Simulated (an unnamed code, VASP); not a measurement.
# CaSe: VASP beside the unnamed code

```xyz
2
Lattice="7.4168 0.0000 0.0000 0.0000 7.4168 0.0000 0.0000 0.0000 5.2773" Properties=species:S:1:pos:R:3 pbc="T T T"
Ca    3.7084    3.7084    2.6386
Se    3.7084    3.7084    0.0000
```

Alike in both runs: functional PBE; k mesh 4 × 4 × 6; occupations gaussian, width 0.02 eV; no spin polarisation.

The unnamed code relaxed the structure, and its values are those at the end. VASP's run is a single point on that final structure, the one shown.

```csv
,VASP,unnamed code
version,VASP 6.6.1,unnamed code
potentials or method,"VASP PAW PBE potentials, release 64 (Ca_sv, Se)","scalar-relativistic, plane waves, PAW"
plane-wave cutoff (eV),520,420
valence electrons in the cell,16,26
```

The unnamed code gave:

```
gap on the k mesh at the Fermi level (eV) : 2.10
least direct gap on the mesh (eV)         : 2.10
```

Q: Estimate VASP's values.

A: gap on the k mesh at the Fermi level (eV): 2.09; least direct gap on the mesh (eV): 2.10.

VASP's potentials hold 16 valence electrons a cell and the unnamed code's 26, so a difference there can come from the potentials and not from the codes. The unnamed code's warnings: xc potential rough in thin density.

Cost of the runs:

|  | VASP | unnamed code |
| --- | --- | --- |
| wall time | not given | 16 s |
| run on | 1 core | 1 thread |
| processor | virtual AMD Turin | Arm Neoverse V1 |
| launch command | `mpirun -np 1 vasp_std > vasp.out` | `dft run input.yaml --threads 1 --pin off --max-ram 2048MiB --backend cpu --events-out ev --progress --plain --runs-dir out` |

Each run was timed once on a host shared with other jobs, which can slow it. The unnamed code's time covers its whole relaxation, of 2 steps. The unnamed code was a development build. These times show the scale of the cost.
